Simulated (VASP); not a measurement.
A run of VASP 6.6.1:

Contents of INCAR:

```
PREC = Accurate
ENCUT = 520
EDIFF = 1E-6
ISMEAR = 0
SIGMA = 0.1
LREAL = False
LASPH = True
NELM = 120
ALGO = Normal
ISIF = 2
LWAVE = False
LCHARG = False
LDIPOL = True
IDIPOL = 3
DIPOL = 0.5 0.5 0.349
GGA = PE
IVDW = 12
NBANDS = 16
GGA_COMPAT = False
NELMDL = -8
```

KPOINTS

```
regular mesh
0
Gamma
  15 15 1
```

The input POSCAR:

```
C
1.0
    2.4657005876      0.0000000000      0.0000000000
   -1.2328502938      2.1353593470      0.0000000000
    0.0000000000      0.0000000000     17.5000000000
C
4
Direct
    0.3333333333      0.6666666667      0.2571428571
    0.6666666667      0.3333333333      0.2571428571
    0.6666666667      1.3333333333      0.4405714286
    0.3333333333      1.6666666667      0.4405714286
```

Potentials or basis: VASP PAW PBE potentials, release 64 (C).

Launch:

```sh
$ cat potpaw_PBE.64/C/POTCAR > POTCAR
$ mpirun -np 1 vasp_std > vasp.out
```

Hardware: 1 thread of Intel Xeon 8481C, on a shared host.

Task: Estimate the wall time of this run.

Result: It took 100 s on 1 thread of Intel Xeon 8481C, on a shared host, peak memory 0.2 GiB. Counts: scf iterations 22, k points 27.
